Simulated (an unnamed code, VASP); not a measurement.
Given: the input of a run of the unnamed code on ZnS.

Contents of input.yaml:

```yaml
crystal:
  lattice:
    - [3.8480166318, 0.0, 0.0]
    - [-1.9240083159, 3.3324801573, 0.0]
    - [0.0, 0.0, 12.6029163237]
  atoms:
    - { symbol: Zn, position: [0.6666666667, 0.3333333333, 0.75] }
    - { symbol: Zn, position: [0.3333333333, 0.6666666667, 0.25] }
    - { symbol: Zn, position: [0.0, 0.0, 0.5] }
    - { symbol: Zn, position: [0.0, 0.0, 0.0] }
    - { symbol: S, position: [0.6666666667, 0.3333333333, 0.9375] }
    - { symbol: S, position: [0.3333333333, 0.6666666667, 0.4375] }
    - { symbol: S, position: [0.0, 0.0, 0.6875] }
    - { symbol: S, position: [0.0, 0.0, 0.1875] }
hamiltonian:
  xc: r2scan
  pseudopotentials: { kind: paw }
kpoints:
  mp_grid: { grid: [8, 8, 3] }
scf:
  occupations: { method: fermi_dirac, width: 0.05 }
output:
  forces: true
  stress: true
  eigenvalues: true
```

Potentials or basis: unnamed-code PAW.

Run with:

```sh
$ dft run input.yaml --threads 2 --pin off --max-ram 5120MiB --backend cpu --events-out ev --progress --plain --runs-dir out
```

Translate it to VASP 6.6.1. Potentials there: VASP PAW PBE potentials, release 64 (Zn, S).

As run (the cutoff follows the program's own potentials):

POSCAR

```
ZnS
1.0
    3.8480166318      0.0000000000      0.0000000000
   -1.9240083159      3.3324801573      0.0000000000
    0.0000000000      0.0000000000     12.6029163237
Zn S
4 4
Direct
    0.6666666667      0.3333333333      0.7500000000
    0.3333333333      0.6666666667      0.2500000000
    0.0000000000      0.0000000000      0.5000000000
    0.0000000000      0.0000000000      0.0000000000
    0.6666666667      0.3333333333      0.9375000000
    0.3333333333      0.6666666667      0.4375000000
    0.0000000000      0.0000000000      0.6875000000
    0.0000000000      0.0000000000      0.1875000000
```

File INCAR.step1:

```
SYSTEM = ZnS
  PREC = Accurate
  ENCUT = 520
  ISMEAR = -1
  SIGMA = 0.05
  LREAL = .FALSE.
  LASPH = .TRUE.
  NELM = 80
  NBANDS = 46
  GGA = PE
  ALGO = Normal
  EDIFF = 1E-4
  LWAVE = .TRUE.
  LCHARG = .FALSE.
```

INCAR.step2

```
SYSTEM = ZnS
  PREC = Accurate
  ENCUT = 520
  EDIFF = 1E-6
  ISMEAR = -1
  SIGMA = 0.05
  LREAL = .FALSE.
  LASPH = .TRUE.
  NELM = 80
  ALGO = Normal
  ISIF = 2
  LWAVE = .FALSE.
  LCHARG = .FALSE.
  METAGGA = R2SCAN
  LMIXTAU = .TRUE.
  NBANDS = 46
  ISTART = 1
```

The input KPOINTS:

```
Automatic mesh
0
G
  8 8 3
  0 0 0
```

Potentials or basis: VASP PAW PBE potentials, release 64 (Zn, S).

Run with:

```sh
$ cat potpaw_PBE.64/Zn/POTCAR potpaw_PBE.64/S/POTCAR > POTCAR
$ cp INCAR.step1 INCAR
$ mpirun -np 1 vasp_std > vasp.out
$ cp INCAR.step2 INCAR
$ mpirun -np 1 vasp_std > vasp.out
```

Both were run:

|  | VASP | unnamed code | unnamed code less VASP |
| --- | --- | --- | --- |
| gap on the k mesh at the Fermi level (eV) | 2.60 | 2.60 | -0.008 |
| least direct gap on the mesh (eV) | 2.60 | 2.60 | -0.008 |
| pressure (GPa) | -2.3 | -2.3 | -0.04 |
| traceless stress, the component that is largest in VASP (GPa) | -0.10 | -0.10 | +0.001 |
| rms of the force components (eV/Å) | 0.011 | 0.013 | +0.0017 |

VASP's potentials were made for PBE, not for r2SCAN. Atom by atom the forces differ by 0.005 eV/Å (rms over components). The functional is the same, so the differences come from potentials, cutoffs and numerics.

Noted on the unnamed code's run: odd divisions of the mesh miss points on the zone boundary, where band edges often lie, so the gap on the mesh can be too wide.

Time and hardware:

|  | unnamed code | VASP |
| --- | --- | --- |
| wall time | 13 s | not given |
| run on | 2 threads | 1 core |
| processor | Intel Xeon Platinum 8488C (Sapphire Rapids) | Intel Xeon 6975P-C (Granite Rapids) |
| launch command | `dft run input.yaml --threads 2 --pin off --max-ram 5120MiB --backend cpu --events-out ev --progress --plain --runs-dir out` | `mpirun -np 1 vasp_std > vasp.out` |

Each time is that of a single run on a host shared with other jobs, which can slow it. A run may also have computed things that aren't shown. The unnamed code was a development build.
